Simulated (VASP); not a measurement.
# Mg2Al3GaO8 (P1) in VASP: settings compared, part 2 of 2

VASP 6.6.1. The steps go on from the part before.

**3. Single point, PBEsol**

INCAR reads:

```
SYSTEM = Mg2Al3GaO8
PREC = Accurate
ENCUT = 600
EDIFF = 1E-6
ISMEAR = -1
SIGMA = 0.05
LREAL = Auto
LASPH = .TRUE.
NELM = 120
ALGO = Normal
ISIF = 2
LWAVE = .FALSE.
LCHARG = .TRUE.
GGA = PS
LELF = .TRUE.
LVHAR = .TRUE.
ISYM = 0
NBANDS = 182
GGA_COMPAT = .FALSE.
```

KPOINTS reads:

```
Automatic mesh
0
Gamma
  1 1 1
  0.25 0.25 0.25
```

POSCAR reads:

```
Mg2Al3GaO8
1.0
    8.1709953568      0.0000000000      0.0000000000
    0.0000000000      8.1709953568      0.0000000000
    0.0000000000      0.0000000000      8.1709953568
Mg Ga O Al
8 4 32 12
Direct
    0.8751590000      0.3744580000      0.3781050000
    0.3751940000      0.8746070000      0.3783330000
    0.3749160000      0.3744570000      0.8712400000
    0.1229460000      0.1245370000      0.1260850000
    0.8751480000      0.8743340000      0.8712500000
    0.6265970000      0.6244460000      0.1261190000
    0.6262770000      0.1244420000      0.6225360000
    0.1228800000      0.6244550000      0.6225410000
    0.5027870000      0.9993120000      0.9965670000
    0.9984340000      0.4978970000      0.0009140000
    0.2500080000      0.7495050000      0.9996990000
    0.5010770000      0.2511410000      0.2509110000
    0.5183060000      0.0082660000      0.2405880000
    0.7447600000      0.2347110000      0.2342330000
    0.5181580000      0.2404980000      0.0079680000
    0.7446960000      0.0140080000      0.0141790000
    0.0141150000      0.5155020000      0.2450690000
    0.2343870000      0.7357240000      0.2440490000
    0.0080660000      0.7398550000      0.0176320000
    0.2406280000      0.5073070000      0.0186290000
    0.0136580000      0.0121590000      0.7337340000
    0.2345000000      0.2357790000      0.7353250000
    0.0127610000      0.2348050000      0.5137760000
    0.2354020000      0.0149750000      0.5119090000
    0.2569580000      0.2653510000      0.2665480000
    0.4842400000      0.4937180000      0.2672620000
    0.4841270000      0.2661460000      0.4932660000
    0.2631500000      0.4859250000      0.4886610000
    0.5128650000      0.5139380000      0.7347040000
    0.7364640000      0.7348240000      0.7344500000
    0.5148450000      0.7356450000      0.5127950000
    0.7346330000      0.5129390000      0.5128530000
    0.7646300000      0.7631700000      0.2644560000
    0.9877520000      0.9849810000      0.2652620000
    0.9847550000      0.7642640000      0.4875860000
    0.7644980000      0.9859520000      0.4855550000
    0.7635120000      0.2620140000      0.7615950000
    0.9835500000      0.4836230000      0.7564060000
    0.9849540000      0.2562460000      0.9823140000
    0.7567790000      0.4828390000      0.9835680000
    0.2641990000      0.7641980000      0.7554820000
    0.4849130000      0.9836670000      0.7533820000
    0.4921390000      0.7580370000      0.9803260000
    0.2600070000      0.9916660000      0.9813710000
    0.7519130000      0.2481850000      0.9976390000
    0.7535760000      0.9989130000      0.2501210000
    0.9998310000      0.9995460000      0.4995900000
    0.4988390000      0.5010490000      0.5012360000
    0.2481330000      0.2505920000      0.5012010000
    0.2487640000      0.5007750000      0.2545720000
    0.7498830000      0.7494790000      0.4994940000
    0.2492460000      0.9999640000      0.7458910000
    0.7482000000      0.4982710000      0.7477740000
    0.9994750000      0.7501340000      0.2533810000
    0.9987760000      0.2477720000      0.7476550000
    0.5004160000      0.7488460000      0.7458410000
```

Potentials or basis: VASP PAW PBE potentials, release 64 (Mg, Ga_d, O, Al).

On the command line:

```console
> cat potpaw_PBE.64/Mg/POTCAR potpaw_PBE.64/Ga_d/POTCAR potpaw_PBE.64/O/POTCAR potpaw_PBE.64/Al/POTCAR > POTCAR
> mpirun -np 1 vasp_std > vasp.out
```

OUTCAR:

```text
SYSTEM = Mg2Al3GaO8
   PREC = Accurate
   ENCUT = 600
   EDIFF = 1E-6
   ISMEAR = -1
   LREAL = Auto
   LASPH = .TRUE.
   NELM = 120
   ISIF = 2
   GGA = PS
   ISYM = 0

 ion  position               nearest neighbor table
   1  0.875  0.374  0.378-  23 1.95  17 1.95  32 1.95  14 1.95  55 3.35  53 3.35  49 3.37  50 3.38
                            47 3.38  51 3.38  54 3.39  46 3.39  48 3.40  45 3.43   8 3.50   7 3.51
   2  0.375  0.875  0.378-  31 1.95  24 1.95  18 1.95  13 1.96  56 3.33  52 3.34  48 3.37  51 3.38
                            50 3.38  47 3.38  54 3.39  49 3.39  46 3.42   7 3.52   8 3.52   6 3.56
   3  0.375  0.374  0.871-  29 1.95  15 1.95  20 1.96  22 1.96  48 3.35  49 3.35  53 3.37  56 3.39
                            52 3.39  55 3.40  45 3.41  50 3.46   7 3.54   8 3.54   6 3.57   4 3.57
   4  0.123  0.125  0.126-  39 1.95  34 1.95  44 1.96  25 1.96  46 3.35  45 3.36  47 3.37  54 3.39
                            49 3.39  55 3.41  50 3.41  52 3.43   1 3.54   5 3.55   2 3.56   3 3.57
   5  0.875  0.874  0.871-  16 1.95  21 1.95  19 1.95  30 1.96  47 3.36  51 3.36  55 3.37  45 3.38
                            52 3.38  56 3.39  53 3.40  46 3.41  54 3.44   8 3.52   7 3.53   4 3.55
   6  0.627  0.624  0.126-  43 1.95  26 1.96  40 1.96  33 1.96  51 3.37  54 3.38  46 3.39  48 3.39
                            45 3.41  53 3.41  50 3.41  56 3.43   1 3.54   5 3.55   2 3.56   3 3.57
   7  0.626  0.124  0.623-  42 1.95  27 1.95  36 1.95  37 1.95  55 3.37  47 3.37  53 3.37  46 3.38
                            51 3.38  45 3.39  56 3.39  48 3.40  52 3.40  49 3.40   1 3.51   2 3.52
   8  0.123  0.624  0.623-  28 1.95  35 1.95  38 1.95  41 1.95  50 3.33  54 3.34  51 3.37  49 3.37
                            47 3.38  48 3.38  53 3.39  52 3.39  55 3.40  56 3.40   1 3.50   5 3.52
   9  0.503  0.999  0.997-  15 1.98  43 1.98  16 1.99  44 1.99  42 2.00  13 2.00  45 2.88  56 2.90
                            11 2.90  52 2.91  46 2.91
  10  0.998  0.498  0.001-  19 1.98  39 1.98  40 1.98  20 1.99  17 2.00  38 2.00  45 2.87  11 2.91
                            53 2.91  55 2.91  50 2.91  54 2.92
  11  0.250  0.750  1.000-  19 1.98  43 1.99  44 1.99  20 1.99  41 2.00  18 2.00   9 2.90  10 2.91
                            50 2.91  54 2.91  56 2.91  52 2.91
  12  0.501  0.251  0.251-  27 1.99  13 1.99  26 1.99  15 1.99  14 2.00  25 2.00  48 2.89  50 2.90
                            49 2.91  45 2.91  46 2.92
  13  0.518  0.008  0.241-  46 1.93   2 1.96  12 1.99   9 2.00
  14  0.745  0.235  0.234-  46 1.93  45 1.94   1 1.95  12 2.00
  15  0.518  0.240  0.008-  45 1.91   3 1.95   9 1.98  12 1.99
  16  0.745  0.014  0.014-  45 1.92  46 1.93   5 1.95   9 1.99
[... 275 lines left out ...]
 number of electron     296.0000029 magnetization

 Free energy of the ion-electron system (eV)
  ---------------------------------------------------
  ext. energy  EPLUGINS =         0.00000000
  ---------------------------------------------------
  free energy    TOTEN  =      -402.01206153 eV

  energy without entropy =     -402.01206153  energy(sigma->0) =     -402.01206153

 E-fermi :   5.0560     XC(G=0): -11.2777

 val. band max:        3.8188265995   @ k =   0.2500  -0.2500   0.2500
 cond. band min:       9.2121683982   @ k =   0.2500  -0.2500   0.2500
 fundamental gap:      5.3933417987
 Fermi energy:         5.0559504076

 k-point     1 :       0.2500    0.2500    0.2500
  band No.  band energies     occupation
      1     -14.3480      2.00000
      2     -14.0059      2.00000
      3     -13.9872      2.00000
      4     -13.9788      2.00000
      5     -13.4985      2.00000
      6     -13.4887      2.00000
[... 641 lines left out ...]
    159      12.0788      0.00000
    160      12.1683      0.00000
 [bands above 160 left out]

------------------------ aborting loop because EDIFF is reached ----------------------------------------

  FORCE on cell =-STRESS in cart. coord.  units (eV):
  Direction    XX          YY          ZZ          XY          YZ          ZX
  --------------------------------------------------------------------------------------
  -------------------------------------------------------------------------------------
  Total       -0.5579025     -0.6733493     -0.4319537      1.3980355      1.6175217      0.0050876
  in kB       -1.6384907     -1.9775438     -1.2685947      4.1058578      4.7504614      0.0149417
  external PRESSURE =      -1.6282097 kB  Pullay stress =       0.0000000 kB

 VOLUME and BASIS-vectors are now :
 -----------------------------------------------------------------------------
  energy-cutoff  :      600.00
  volume of cell :      545.54
      direct lattice vectors                 reciprocal lattice vectors
     8.170995357  0.000000000  0.000000000     0.122384111  0.000000000  0.000000000
     0.000000000  8.170995357  0.000000000     0.000000000  0.122384111  0.000000000
     0.000000000  0.000000000  8.170995357     0.000000000  0.000000000  0.122384111

 POSITION                                       TOTAL-FORCE (eV/Angst)
 -----------------------------------------------------------------------------------
      7.15092      3.05969      3.08949        -0.009028     -0.003329     -0.008145
      3.06571      7.14641      3.09136        -0.004950     -0.005245     -0.002264
      3.06344      3.05969      7.11890        -0.005163     -0.006971     -0.008318
      1.00459      1.01759      1.03024         0.005890      0.007073      0.004919
      7.15083      7.14418      7.11898        -0.006565     -0.007089     -0.004467
      5.11992      5.10235      1.03052         0.003225      0.002283      0.005286
[... 48 lines left out ...]
      8.16099      2.02454      6.10909         0.002805     -0.003280     -0.000072
      4.08890      6.11882      6.09426        -0.004799     -0.005684     -0.002862
 -----------------------------------------------------------------------------------
    total drift:                                0.015780      0.004179     -0.001827

  FREE ENERGIE OF THE ION-ELECTRON SYSTEM (eV)
  ---------------------------------------------------
  free  energy   TOTEN  =      -402.0120615313 eV

  energy  without entropy=     -402.0120615313  energy(sigma->0) =     -402.01206153
```

stdout:

```text
POSCAR found type information on POSCAR MgGaO Al
 POSCAR found :  4 types and      56 ions
 scaLAPACK will be used
 -----------------------------------------------------------------------------
|                                                                             |
|                                                                             |
|     You enforced a specific xc type in the INCAR file but a different       |
|     I HOPE YOU KNOW WHAT YOU ARE DOING!                                     |
|                                                                             |
 -----------------------------------------------------------------------------

 LDA part: xc-table for (Slater+PW92), standard interpolation
 POSCAR, INCAR and KPOINTS ok, starting setup
 FFT: planning ... GRIDC
 FFT: planning ... GRID_SOFT
 FFT: planning ... GRID
 WAVECAR not read
 entering main loop
```

It took 29 min on 1 thread of Oxide Virtual Turin-like, shared host; peak memory 0.86 GiB.

Results:

| Quantity | Value |
| --- | --- |
| Free energy | -402.0121 eV |
| Pressure | -0.2 GPa |
| Largest force | 0.053 eV/Å |
| Band gap on the k mesh | 5.39 eV |

Forces on the atoms (eV/Å):
```
Mg  -0.009 -0.003 -0.008
Mg  -0.005 -0.005 -0.002
Mg  -0.005 -0.007 -0.008
Mg   0.006  0.007  0.005
Mg  -0.007 -0.007 -0.004
Mg   0.003  0.002  0.005
Mg   0.001  0.007  0.008
Mg   0.009  0.000  0.008
Ga   0.000  0.003  0.001
Ga   0.001 -0.001 -0.003
Ga   0.005  0.001  0.001
Ga   0.000 -0.001 -0.001
O    0.003 -0.034  0.034
O    0.045  0.015  0.016
O    0.000  0.030 -0.033
O    0.024 -0.012 -0.006
O   -0.016 -0.012  0.028
O    0.012  0.016  0.041
O   -0.042  0.032  0.004
O    0.029 -0.038  0.003
O   -0.003  0.000 -0.002
O    0.022  0.021  0.024
O   -0.004  0.001 -0.001
O    0.003 -0.005 -0.007
O   -0.047 -0.014 -0.013
O   -0.005  0.031 -0.007
O   -0.007 -0.007  0.029
O   -0.007  0.002  0.000
O    0.004 -0.001 -0.002
O    0.024  0.023  0.020
O   -0.001  0.003 -0.003
O    0.004 -0.001 -0.004
O   -0.019 -0.022 -0.023
O    0.001  0.003 -0.005
O    0.002 -0.004  0.002
O    0.003  0.004  0.002
O   -0.020 -0.025 -0.020
O    0.010  0.012 -0.030
O    0.012 -0.027  0.011
O   -0.022  0.013  0.011
O   -0.015 -0.012 -0.041
O    0.011  0.011 -0.024
O    0.036 -0.029 -0.001
O   -0.037  0.033 -0.004
Al  -0.005  0.002  0.001
Al  -0.002  0.002 -0.003
Al   0.004  0.003  0.002
Al   0.000  0.002  0.001
Al   0.005  0.002 -0.001
Al   0.010 -0.004  0.001
Al  -0.005 -0.006  0.005
Al   0.001  0.000 -0.002
Al  -0.008  0.001  0.000
Al   0.004  0.003  0.002
Al   0.003 -0.003  0.000
Al  -0.005 -0.006 -0.003
```

Caveat: the PAW data sets were made with another functional, which shifts forces and pressure a little; a shifted mesh leaves out Γ, where band edges can lie. A k mesh can miss the band edges.
